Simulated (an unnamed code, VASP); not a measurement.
SiGe5C6: VASP beside the unnamed code

Contents of INCAR:

```
PREC = Accurate ; ENCUT = 600
EDIFF = 1E-6 ; ISMEAR = 0
SIGMA = 0.1 ; LREAL = F
LASPH = T ; NELM = 120
ALGO = Normal ; ISIF = 2
LWAVE = F ; LCHARG = F
GGA = PE ; NBANDS = 61
GGA_COMPAT = F
```

KPOINTS

```
Automatic mesh
0
Gamma
  6 6 1
```

The input POSCAR:

```
SiGe5C6
1.0
    3.5359877800      0.0000000000      0.0000000000
   -1.7679938900      3.0622552400      0.0000000000
    0.0000000000      0.0000000000     17.4086567500
Si Ge C
1 5 6
Direct
    0.6666666700      0.3333333300      0.5000000000
    0.3333333300      0.6666666700      0.0000000000
    0.3333333300      0.6666666700      0.3333333300
    0.3333333300      0.6666666700      0.6666666700
    0.6666666700      0.3333333300      0.1666666700
    0.6666666700      0.3333333300      0.8333333300
    0.3333333300      0.6666666700      0.1283333300
    0.3333333300      0.6666666700      0.4616666600
    0.3333333300      0.6666666700      0.7950000000
    0.6666666700      0.3333333300      0.2950000000
    0.6666666700      0.3333333300      0.6283333300
    0.6666666700      0.3333333300      0.9616666600
```

Input for the unnamed code:

```yaml
crystal:
  lattice:
    - [3.53598778, 0.0, 0.0]
    - [-1.76799389, 3.06225524, 0.0]
    - [0.0, 0.0, 17.40865675]
  atoms:
    - { symbol: Si, position: [0.66666667, 0.33333333, 0.5] }
    - { symbol: Ge, position: [0.33333333, 0.66666667, 0.0] }
    - { symbol: Ge, position: [0.33333333, 0.66666667, 0.33333333] }
    - { symbol: Ge, position: [0.33333333, 0.66666667, 0.66666667] }
    - { symbol: Ge, position: [0.66666667, 0.33333333, 0.16666667] }
    - { symbol: Ge, position: [0.66666667, 0.33333333, 0.83333333] }
    - { symbol: C, position: [0.33333333, 0.66666667, 0.12833333] }
    - { symbol: C, position: [0.33333333, 0.66666667, 0.46166666] }
    - { symbol: C, position: [0.33333333, 0.66666667, 0.795] }
    - { symbol: C, position: [0.66666667, 0.33333333, 0.295] }
    - { symbol: C, position: [0.66666667, 0.33333333, 0.62833333] }
    - { symbol: C, position: [0.66666667, 0.33333333, 0.96166666] }
basis:
  ecutwfc: 420
kpoints:
  mp_grid: { grid: [6, 6, 1] }
hamiltonian:
  xc: pbe
scf:
  occupations: { method: gaussian, width: 0.1 }
  lower_state_search: "off"
output:
  forces: true
  stress: true
  eigenvalues: true
```

Alike in both runs: task single point; functional PBE; k mesh 6 × 6 × 1; occupations gaussian, width 0.1 eV; no spin polarisation.

|  | VASP | unnamed code |
| --- | --- | --- |
| version | VASP 6.6.1 | unnamed code |
| potentials or method | VASP PAW PBE potentials, release 64 (Si, Ge_d, C) | scalar-relativistic, plane waves, PAW |
| plane-wave cutoff (eV) | 600 | 420 |
| valence electrons in the cell | 98 | 98 |

|  | VASP | unnamed code | unnamed code less VASP |
| --- | --- | --- | --- |
| gap on the k mesh at the Fermi level (eV) | 0.73 | 0.73 | -0.002 |
| least direct gap on the mesh (eV) | 0.73 | 0.73 | -0.002 |
| pressure (GPa) | -26.4 | -26.3 | +0.04 |
| traceless stress, the component that is largest in VASP (GPa) | 1.32 | 1.31 | -0.013 |
| rms of the force components (eV/Å) | 0.289 | 0.289 | 0.0000 |

Atom by atom the forces differ by 0.000 eV/Å (rms over components).

Cost of the runs:

- unnamed code: 7.4 s of wall time on 1 thread of an Arm Neoverse V1, started by `dft run input.yaml --threads 1 --pin off --max-ram 2560MiB --backend cpu --events-out ev --progress --plain --runs-dir out`.

Each time is that of a single run on a host shared with other jobs, which can slow it. A run may also have computed things that aren't shown. The unnamed code was a development build.
